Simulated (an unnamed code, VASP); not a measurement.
## One calculation of Cu, two programs

```xyz
4
Lattice="1.8065 -1.8087 0.0000 1.8065 1.8087 0.0000 0.0000 0.0000 6.9535" Properties=species:S:1:pos:R:3 pbc="T T T"
Cu    1.8065   -0.9042    0.8691
Cu    1.8065   -0.9045    4.3459
Cu    1.8065    0.9042    6.0843
Cu    1.8065    0.9045    2.6076
```

Alike in both runs: functional PBEsol; k mesh 6 × 6 × 4; occupations gaussian, width 0.1 eV; no spin polarisation.

The unnamed code relaxed the structure, and its values are those at the end. VASP's run is a single point on that final structure, the one shown.

|  | VASP | unnamed code |
| --- | --- | --- |
| version | VASP 6.6.1 | unnamed code |
| potentials or method | VASP PAW PBE potentials, release 64 (Cu) | scalar-relativistic, plane waves, PAW |
| plane-wave cutoff (eV) | 520 | 420 |
| valence electrons in the cell | 44 | 76 |

|  | VASP | unnamed code | unnamed code less VASP |
| --- | --- | --- | --- |
| gap on the k mesh at the Fermi level (eV) | none | none | - |
| pressure (GPa) | 0.7 | 0.0 | -0.72 |

VASP's potentials were made for PBE, not for PBEsol. A gap of «none» marks a metal or a gap that the smearing closes. VASP's potentials hold 44 valence electrons a cell and the unnamed code's 76, so a difference there can come from the potentials and not from the codes.

The k mesh is coarse, so the values compare programs but aren't converged.
